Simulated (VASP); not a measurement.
# Cd3Te3H8 in VASP: notebook

Cd3Te3H8 is run at these levels: PBE; tasks: single point.

All numbers are computed with VASP 6.6.1; they aren't measurements. Logs are shortened: lines on timing, memory, paths and dates and some standing lists are left out, and cuts for length are marked.

## 1. The cell of the first run

The cell holds a wire or tube with vacuum around it, 14 atoms: a = 16.500 Å, b = 16.200 Å, c = 4.679 Å, α = 90.00°, β = 90.00°, γ = 90.00°.

## 2. Single point, PBE

INCAR reads:

```
SYSTEM = Cd3Te3H8
ALGO = Normal ; EDIFF = 1E-7
ENCUT = 520 ; GGA = PE
ISIF = 2 ; ISMEAR = 0
LASPH = .TRUE. ; LCHARG = .FALSE.
LREAL = .FALSE. ; LWAVE = .FALSE.
NBANDS = 44 ; NELM = 80
PREC = Accurate ; SIGMA = 0.05
```

KPOINTS reads:

```
k-points
0
G
  1 1 7
  0 0 0
```

POSCAR reads:

```
Cd3Te3H8
1.0
   16.5000000000      0.0000000000      0.0000000000
    0.0000000000     16.2000000000      0.0000000000
    0.0000000000      0.0000000000      4.6791895172
Cd Te H
3 3 8
Direct
    0.5000000000      0.5517727571      0.0000000000
    0.3582063783      0.3475328412      0.5000000000
    0.6417936217      0.3475328412      0.5000000000
    0.5000000000      0.6538927151      0.5000000000
    0.6417936217      0.4496527991      0.0000000000
    0.3582063783      0.4496527991      0.0000000000
    0.4178554955      0.7130532982      0.5000000000
    0.5821445045      0.7130532982      0.5000000000
    0.4423302684      0.2869467018      0.5000000000
    0.2740824881      0.2869467018      0.5000000000
    0.7239381262      0.5088133823      0.0000000000
    0.5576697316      0.2869467018      0.5000000000
    0.7259175119      0.2869467018      0.5000000000
    0.2760618738      0.5088133823      0.0000000000
```

Potentials or basis: VASP PAW PBE potentials, release 64 (Cd, Te, H).

On the command line:

```console
$ cat potpaw_PBE.64/Cd/POTCAR potpaw_PBE.64/Te/POTCAR potpaw_PBE.64/H/POTCAR > POTCAR
$ mpirun -np 1 vasp_std > vasp.out
```

OUTCAR:

```text
SYSTEM = Cd3Te3H8
   EDIFF = 1E-7
   ENCUT = 520
   GGA = PE
   ISIF = 2
   ISMEAR = 0
   LASPH = .TRUE.
   LREAL = .FALSE.
   NELM = 80
   PREC = Accurate

 ion  position               nearest neighbor table
   1  0.500  0.552  0.000-   5 2.87   6 2.87   4 2.87   4 2.87
   2  0.358  0.348  0.500-   9 1.70  10 1.70   6 2.87   6 2.87
   3  0.642  0.348  0.500-  12 1.70  13 1.70   5 2.87   5 2.87
   4  0.500  0.654  0.500-   7 1.66   8 1.66   1 2.87   1 2.87
   5  0.642  0.450  0.000-  11 1.66   3 2.87   3 2.87   1 2.87
   6  0.358  0.450  0.000-  14 1.66   2 2.87   2 2.87   1 2.87
   7  0.418  0.713  0.500-   4 1.66
   8  0.582  0.713  0.500-   4 1.66
   9  0.442  0.287  0.500-   2 1.70
  10  0.274  0.287  0.500-   2 1.70
  11  0.724  0.509  0.000-   5 1.66
  12  0.558  0.287  0.500-   3 1.70
  13  0.726  0.287  0.500-   3 1.70
  14  0.276  0.509  0.000-   6 1.66

  LATTYP: Found a simple orthorhombic cell.
 ALAT       =     4.6791895172
 B/A-ratio  =     3.4621380349
 C/A-ratio  =     3.5262517022

  Lattice vectors:

 A1 = (   0.0000000000,   0.0000000000,  -4.6791895172)
 A2 = (   0.0000000000,  16.2000000000,   0.0000000000)
 A3 = (  16.5000000000,   0.0000000000,   0.0000000000)

Analysis of symmetry for initial positions (statically):
=====================================================================
 Subroutine PRICEL returns:
 Original cell was already a primitive cell.

 Routine SETGRP: Setting up the symmetry group for a
 simple orthorhombic supercell.

 Subroutine GETGRP returns: Found  4 space group operations
 (whereof  4 operations were pure point group operations)
 out of a pool of  8 trial point group operations.

The static configuration has the point symmetry C_2v.

Analysis of symmetry for dynamics (positions and initial velocities):
=====================================================================
 Subroutine PRICEL returns:
 Original cell was already a primitive cell.

 Routine SETGRP: Setting up the symmetry group for a
 simple orthorhombic supercell.

 Subroutine GETGRP returns: Found  4 space group operations
 (whereof  4 operations were pure point group operations)
 out of a pool of  8 trial point group operations.

The dynamic configuration has the point symmetry C_2v.

 Subroutine INISYM returns: Found  4 space group operations
 (whereof  4 operations are pure point group operations),
 and found     1 'primitive' translations

----------------------------------------------------------------------------------------

                                     Primitive cell

  volume of cell :    1250.7474

  direct lattice vectors                    reciprocal lattice vectors
    16.500000000  0.000000000  0.000000000     0.060606061  0.000000000  0.000000000
     0.000000000 16.200000000  0.000000000     0.000000000  0.061728395  0.000000000
     0.000000000  0.000000000  4.679189517     0.000000000  0.000000000  0.213712224

  length of vectors
    16.500000000 16.200000000  4.679189517     0.060606061  0.061728395  0.213712224

  position of ions in fractional coordinates (direct lattice)
     0.500000000  0.551772757  0.000000000
     0.358206378  0.347532841  0.500000000
     0.641793622  0.347532841  0.500000000
     0.500000000  0.653892715  0.500000000
     0.641793622  0.449652799  0.000000000
     0.358206378  0.449652799  0.000000000
     0.417855495  0.713053298  0.500000000
     0.582144505  0.713053298  0.500000000
     0.442330268  0.286946702  0.500000000
     0.274082488  0.286946702  0.500000000
     0.723938126  0.508813382  0.000000000
     0.557669732  0.286946702  0.500000000
     0.725917512  0.286946702  0.500000000
     0.276061874  0.508813382  0.000000000

  ion indices of the primitive-cell ions
   primitive index   ion index
                 1           1
                 2           2
                 3           3
                 4           4
                 5           5
                 6           6
                 7           7
                 8           8
                 9           9
                10          10
                11          11
                12          12
                13          13
                14          14

----------------------------------------------------------------------------------------

 KPOINTS: k-points

Automatic generation of k-mesh.
 Grid dimensions read from file:
 generate k-points for:    1    1    7

 Generating k-lattice:

  Cartesian coordinates                     Fractional coordinates (reciprocal lattice)
     0.060606061  0.000000000  0.000000000     1.000000000  0.000000000  0.000000000
     0.000000000  0.061728395  0.000000000     0.000000000  1.000000000  0.000000000
     0.000000000  0.000000000  0.030530318     0.000000000  0.000000000  0.142857143

  Length of vectors
     0.060606061  0.061728395  0.030530318

  Shift w.r.t. Gamma in fractional coordinates (k-lattice)
     0.000000000  0.000000000  0.000000000

 Subroutine IBZKPT returns following result:
 ===========================================

 Found      4 irreducible k-points:

 Following reciprocal coordinates:
            Coordinates               Weight
  0.000000  0.000000  0.000000      1.000000
  0.000000  0.000000  0.142857      2.000000
  0.000000  0.000000  0.285714      2.000000
  0.000000  0.000000  0.428571      2.000000
   k-points           NKPTS =      4   k-points in BZ     NKDIM =      4   number of bands    NBANDS=     44
   number of dos      NEDOS =    301   number of ions     NIONS =     14
   total plane-waves  NPLWV = 544320
   dimension x,y,z NGX =   126 NGY =  120 NGZ =   36
   dimension x,y,z NGXF=   252 NGYF=  240 NGZF=   72
   ions per type =               3   3   8
   NGX,Y,Z   is equivalent  to a cutoff of  12.70, 12.31, 12.79 a.u.
   NGXF,Y,Z  is equivalent  to a cutoff of  25.39, 24.63, 25.58 a.u.
 SYSTEM =  Cd3Te3H8
   PREC   = accura    normal or accurate (medium, high low for compatibility)
   ISTART =      0    job   : 0-new  1-cont  2-samecut
   ICHARG =      2    charge: 1-file 2-atom 10-const
   ISPIN  =      1    spin polarized calculation?
   LNONCOLLINEAR =      F non collinear calculations
   LSORBIT =      F    spin-orbit coupling
   LASPH  =      T    aspherical Exc in radial PAW
   ENCUT  =  520.0 eV  38.22 Ry    6.18 a.u.  30.68 30.12  8.70*2*pi/ulx,y,z
   NELM   =     80;   NELMIN=  2; NELMDL= -5     # of ELM steps
   EDIFF  = 0.1E-06   stopping-criterion for ELM
   LREAL  =      F    real-space projection
   EDIFFG = 0.1E-05   stopping-criterion for IOM
   NSW    =      0    number of steps for IOM
   IBRION =     -1    ionic relax: 0-MD 1-quasi-New 2-CG
   NFREE  =      0    steps in history (QN), initial steepest desc. (CG)
   ISIF   =      2    stress and relaxation
   ISYM   =      2    0-nonsym 1-usesym 2-fastsym
   POTIM  = 0.5000    time-step for ionic-motion
   TEBEG  =    0.0;   TEEND  =   0.0 temperature during run
   PSTRESS=    0.0 pullay stress
   NELECT =      62.0000    total number of electrons
   NUPDOWN=      -1.0000    fix difference up-down
   EMIN   =  10.00;   EMAX   =-10.00  energy-range for DOS
   EFERMI =   0.00;   METHOD = LEGACY
   ISMEAR =     0;   SIGMA  =   0.05  broadening in eV -4-tet -1-fermi 0-gaus
   EFERMI_NEDOS =   21; number of points for ismear=-14 and -15
   IALGO  =     38    algorithm
   IMIX   =      4    mixing-type and parameters
     AMIX     =   0.40;   BMIX     =  1.00
     AMIX_MAG =   1.60;   BMIX_MAG =  1.00
  volume/ion in A,a.u.               =      89.34       602.89
  Fermi-wavevector in a.u.,A,eV,Ry     =   0.601380  1.136443  4.920652  0.361658
  Thomas-Fermi vector in A             =   1.653592
   LORBIT       =      0    0 simple, 1 ext, 2 COOP (PROOUT), +10 PAW based schemes
   GGA     = PE    functional components
   LHFCALC =     F    Hartree Fock is set to
   AEXX    =    0.0000 exact exchange contribution
   IVDW    =     0    specifies the selected vdW correction
   LEPSILON=     F    determine dielectric tensor
   LRPA    =     F    only Hartree local field effects (RPA)
 non-spin polarized calculation
 Gauss-broadening in eV      SIGMA  =   0.05
  energy-cutoff  :      520.00
  volume of cell :     1250.75
 maximum number of plane-waves:     33705
 NGX is ok and might be reduce to   126

 number of electron      62.0000017 magnetization

 Free energy of the ion-electron system (eV)
  ---------------------------------------------------
  ext. energy  EPLUGINS =         0.00000000
  ---------------------------------------------------
  free energy    TOTEN  =       -32.22250017 eV

  energy without entropy =      -32.20524814  energy(sigma->0) =      -32.21387416

 E-fermi :  -2.6410     XC(G=0):  -2.4895

 val. band max:       -2.6468340371   @ k =   0.0000   0.0000   0.4286
 cond. band min:      -2.5917040613   @ k =   0.0000   0.0000   0.1429
 fundamental gap:      0.0551299758
 Fermi energy:        -2.6410485672

 k-point     1 :       0.0000    0.0000    0.0000
  band No.  band energies     occupation
      1     -17.6632      2.00000
      2     -15.3237      2.00000
      3     -15.2762      2.00000
      4     -13.0519      2.00000
      5     -12.9986      2.00000
      6     -12.8235      2.00000
[... 35 lines left out ...]
     42       0.4250      0.00000
     43       1.0448      0.00000

 k-point     2 :       0.0000    0.0000    0.1429
  band No.  band energies     occupation
      1     -17.6466      2.00000
      2     -15.3050      2.00000
      3     -15.2578      2.00000
      4     -13.0330      2.00000
      5     -12.9783      2.00000
      6     -12.8295      2.00000
[... 35 lines left out ...]
     42       0.6602      0.00000
     43       1.1269      0.00000

 k-point     3 :       0.0000    0.0000    0.2857
  band No.  band energies     occupation
      1     -17.6089      2.00000
      2     -15.2624      2.00000
      3     -15.2159      2.00000
      4     -12.9813      2.00000
      5     -12.9318      2.00000
      6     -12.8450      2.00000
[... 35 lines left out ...]
     42       1.0057      0.00000
     43       1.4099      0.00000

 k-point     4 :       0.0000    0.0000    0.4286
  band No.  band energies     occupation
      1     -17.5783      2.00000
      2     -15.2275      2.00000
      3     -15.1817      2.00000
      4     -12.9202      2.00000
      5     -12.8941      2.00000
      6     -12.8578      2.00000
[... 35 lines left out ...]
     42       1.0100      0.00000
     43       1.5898      0.00000
 [bands above 43 left out]

------------------------ aborting loop because EDIFF is reached ----------------------------------------

  FORCE on cell =-STRESS in cart. coord.  units (eV):
  Direction    XX          YY          ZZ          XY          YZ          ZX
  --------------------------------------------------------------------------------------
  -------------------------------------------------------------------------------------
  Total        5.3484024      4.4829490      5.8991765      0.0000000      0.0000000      0.0000000
  in kB        6.8511750      5.7425500      7.5567035      0.0000000      0.0000000      0.0000000
  external PRESSURE =       6.7168095 kB  Pullay stress =       0.0000000 kB

 VOLUME and BASIS-vectors are now :
 -----------------------------------------------------------------------------
  energy-cutoff  :      520.00
  volume of cell :     1250.75
      direct lattice vectors                 reciprocal lattice vectors
    16.500000000  0.000000000  0.000000000     0.060606061  0.000000000  0.000000000
     0.000000000 16.200000000  0.000000000     0.000000000  0.061728395  0.000000000
     0.000000000  0.000000000  4.679189517     0.000000000  0.000000000  0.213712224

 POSITION                                       TOTAL-FORCE (eV/Angst)
 -----------------------------------------------------------------------------------
      8.25000      8.93872      0.00000         0.000000     -0.746477      0.000000
      5.91041      5.63003      2.33959        -0.215091     -0.687398      0.000000
     10.58959      5.63003      2.33959         0.215091     -0.687398      0.000000
      8.25000     10.59306      2.33959         0.000000     -1.040340      0.000000
     10.58959      7.28438      0.00000        -0.502654      0.060164      0.000000
      5.91041      7.28438      0.00000         0.502654      0.060164      0.000000
      6.89462     11.55146      2.33959        -0.251773      0.871793      0.000000
      9.60538     11.55146      2.33959         0.251773      0.871793     -0.000000
      7.29845      4.64854      2.33959         0.631804      0.120855      0.000000
      4.52236      4.64854      2.33959        -0.784763      0.059586      0.000000
     11.94498      8.24278      0.00000         0.186080      0.468409      0.000000
      9.20155      4.64854      2.33959        -0.631804      0.120855      0.000000
     11.97764      4.64854      2.33959         0.784763      0.059586      0.000000
      4.55502      8.24278      0.00000        -0.186080      0.468409      0.000000
 -----------------------------------------------------------------------------------
    total drift:                                0.000000      0.001459      0.000001

  FREE ENERGIE OF THE ION-ELECTRON SYSTEM (eV)
  ---------------------------------------------------
  free  energy   TOTEN  =       -32.2225001715 eV

  energy  without entropy=      -32.2052481417  energy(sigma->0) =      -32.21387416
```

Wall time 7.9 min (1 thread of AMD EPYC 9R45 (Zen 5), shared host); peak memory 1.1 GiB.

What came out:

* Free energy: -32.2225 eV
* Largest force: 1.040 eV/Å
* Band gap on the k mesh: zero (bands 31 and 32 overlap by 0.02 eV)

Forces on the atoms (eV/Å):
```
Cd   0.000 -0.746  0.000
Cd  -0.215 -0.687  0.000
Cd   0.215 -0.687  0.000
Te   0.000 -1.040  0.000
Te  -0.503  0.060  0.000
Te   0.503  0.060  0.000
H   -0.252  0.872  0.000
H    0.252  0.872  0.000
H    0.632  0.121  0.000
H   -0.785  0.060  0.000
H    0.186  0.468  0.000
H   -0.632  0.121  0.000
H    0.785  0.060  0.000
H   -0.186  0.468  0.000
```

Caveat: spin-orbit coupling is left out, which moves the levels of the heavy elements.

## 3. Single point, PBE

This run uses another cell than the first one.

INCAR reads:

```
SYSTEM = Cd3Te3H8
  PREC = Accurate
  ENCUT = 520
  EDIFF = 1E-6
  ISMEAR = 0
  SIGMA = 0.05
  LREAL = .False.
  LASPH = .True.
  NELM = 60
  ALGO = Normal
  ISIF = 2
  LWAVE = .False.
  LCHARG = .True.
  GGA = PE
  LELF = .True.
  LVHAR = .True.
  NBANDS = 44
```

KPOINTS reads:

```
Automatic mesh
0
Gamma
  1 1 7
  0 0 0
```

POSCAR reads:

```
Cd3Te3H8
1.0
   16.5000000000      0.0000000000      0.0000000000
    0.0000000000     16.2000000000      0.0000000000
    0.0000000000      0.0000000000      5.9124438047
Cd Te H
3 3 8
Direct
    0.5000000000      0.4546736501      0.0000000000
    0.2376793658      0.3697097224      0.5000000000
    0.7623206342      0.3697097224      0.5000000000
    0.5000000000      0.5596071468      0.5000000000
    0.6618249505      0.4251409846      0.0000000000
    0.3381750495      0.4251409846      0.0000000000
    0.4278292308      0.6324589702      0.5000000000
    0.5721707692      0.6324589702      0.5000000000
    0.2782094099      0.2737518494      0.5000000000
    0.1874338375      0.4608368142      0.5000000000
    0.6804490680      0.5267397211      0.0000000000
    0.7217905901      0.2737518494      0.5000000000
    0.8125661625      0.4608368142      0.5000000000
    0.3195509320      0.5267397211      0.0000000000
```

Potentials or basis: VASP PAW PBE potentials, release 64 (Cd, Te, H).

On the command line:

```console
$ cat potpaw_PBE.64/Cd/POTCAR potpaw_PBE.64/Te/POTCAR potpaw_PBE.64/H/POTCAR > POTCAR
$ mpirun -np 1 vasp_std > vasp.out
```

It took 7.2 min on 1 thread of AMD EPYC 9R45 (Zen 5), shared host; peak memory 1.3 GiB.

The run converged. Its results:

```
Free energy            : -35.0317 eV
Largest force          : 0.082 eV/Å
Band gap on the k mesh : 2.36 eV (least direct gap 2.63 eV)
```

Forces in eV/Å, atoms in the order of the input:
```
Cd   0.000  0.016  0.000
Cd   0.007  0.009  0.000
Cd  -0.007  0.009  0.000
Te   0.000 -0.082  0.000
Te   0.029 -0.067  0.000
Te  -0.029 -0.067  0.000
H   -0.036  0.042  0.000
H    0.036  0.042  0.000
H    0.022 -0.058  0.000
H   -0.029  0.049  0.000
H    0.003  0.058  0.000
H   -0.022 -0.058  0.000
H    0.029  0.049  0.000
H   -0.003  0.058  0.000
```

Levels at points of the mesh, in eV from the valence-band top:
```tsv
k point	band 28	band 29	band 30	band 31	band 32	band 33	band 34	band 35
(0.00, 0.00, 0.00)	-0.63	-0.60	-0.45	-0.43	2.36	2.73	3.11	3.68
```

Caveat: spin-orbit coupling is left out, which moves the levels of the heavy elements.

The gap in the log of VASP goes by the Fermi energy; the results here count the filled bands.